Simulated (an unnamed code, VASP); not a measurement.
**Sn32HO31: VASP beside the unnamed code**

```
CELL_PARAMETERS angstrom
-10.94765 0.00000 0.00000
0.00000 -10.95118 0.00000
0.00000 5.47559 10.22196
ATOMIC_POSITIONS crystal
Sn 0.99825 0.30580 0.86555
Sn 0.00182 0.80611 0.86091
Sn 0.74835 0.05413 0.86119
Sn 0.75217 0.55885 0.86577
Sn 0.50262 0.80753 0.86203
Sn 0.49753 0.30735 0.86472
Sn 0.25249 0.55818 0.86475
Sn 0.24720 0.05541 0.86153
Sn 0.00458 0.19574 0.13434
Sn 0.00115 0.69170 0.13653
Sn 0.74700 0.93693 0.13440
Sn 0.74794 0.44321 0.13704
Sn 0.49795 0.69166 0.13426
Sn 0.50073 0.19574 0.13690
Sn 0.25082 0.44423 0.13414
Sn 0.25136 0.94238 0.13639
Sn 0.00496 0.05259 0.36537
Sn 0.00111 0.55623 0.36424
Sn 0.74811 0.80587 0.36402
Sn 0.74463 0.31440 0.36796
Sn 0.49681 0.56184 0.36675
Sn 0.50075 0.05649 0.36426
Sn 0.25111 0.30888 0.36385
Sn 0.25130 0.80691 0.36637
Sn 0.00219 0.44258 0.63827
Sn 0.99817 0.94281 0.63352
Sn 0.74810 0.19483 0.63837
Sn 0.75149 0.69015 0.63408
Sn 0.49792 0.94346 0.63440
Sn 0.50324 0.44399 0.63776
Sn 0.25219 0.69179 0.63438
Sn 0.24703 0.19464 0.63717
H 0.87946 0.11638 0.24282
O 0.87413 0.62280 0.25051
O 0.62486 0.87383 0.24661
O 0.62453 0.38026 0.25851
O 0.37400 0.62621 0.24980
O 0.37741 0.12623 0.25006
O 0.12466 0.37317 0.24620
O 0.12515 0.87651 0.25407
O 0.87242 0.12388 0.74943
O 0.87770 0.62393 0.74928
O 0.62523 0.87095 0.74367
O 0.62530 0.37886 0.75476
O 0.38049 0.62555 0.74952
O 0.36955 0.12570 0.74938
O 0.12508 0.37634 0.75549
O 0.12459 0.87320 0.74425
O 0.87519 0.37579 0.75301
O 0.87490 0.87191 0.74541
O 0.62102 0.12556 0.75062
O 0.62894 0.62587 0.75099
O 0.37495 0.87584 0.75003
O 0.37514 0.37460 0.74738
O 0.12912 0.62462 0.74957
O 0.12114 0.12444 0.74917
O 0.87487 0.87661 0.25069
O 0.87444 0.36863 0.25048
O 0.62313 0.62537 0.24979
O 0.63244 0.12624 0.25032
O 0.37495 0.37730 0.24982
O 0.37495 0.87581 0.25136
O 0.12292 0.12532 0.25080
O 0.12504 0.62560 0.25145
```

Alike in both runs: task single point; functional PBE; k mesh 1 × 1 × 1; occupations gaussian, width 0.05 eV; collinear spin.

|  | VASP | unnamed code |
| --- | --- | --- |
| version | VASP 6.6.1 | unnamed code |
| potentials or method | VASP PAW PBE potentials, release 64 (Sn_d, H, O) | scalar-relativistic, plane waves, PAW |
| plane-wave cutoff (eV) | 520 | 420 |
| valence electrons in the cell | 635 | 635 |

|  | VASP | unnamed code | unnamed code less VASP |
| --- | --- | --- | --- |
| gap on the k mesh at the Fermi level (eV) | 0.12 | 0.12 | 0.000 |
| rms of the force components (eV/Å) | 0.036 | 0.015 | -0.0211 |
| net moment per atom (μB) | 0.01 | 0.01 | 0.000 |

Atom by atom the forces differ by 0.033 eV/Å (rms over components). The unnamed code's warnings: seeded moment not kept, stability check not made.

Cost of the runs:

|  | VASP | unnamed code |
| --- | --- | --- |
| wall time | not given | 104 s |
| run on | 1 MPI rank | 8 threads |
| processor | AMD EPYC 7R13 (Zen 3) | Arm Neoverse V1 |
| GPUs | 1 NVIDIA H100 GPU | none |
| launch command | `mpirun -np 1 vasp_gam > vasp.out` | `dft run input.yaml --threads 8 --pin off --max-ram 16384MiB --backend cpu --events-out ev --progress --plain --runs-dir out` |

Each run was timed once on a shared host, so it is rough. A run may also have computed things that aren't shown. The unnamed code was a development build.
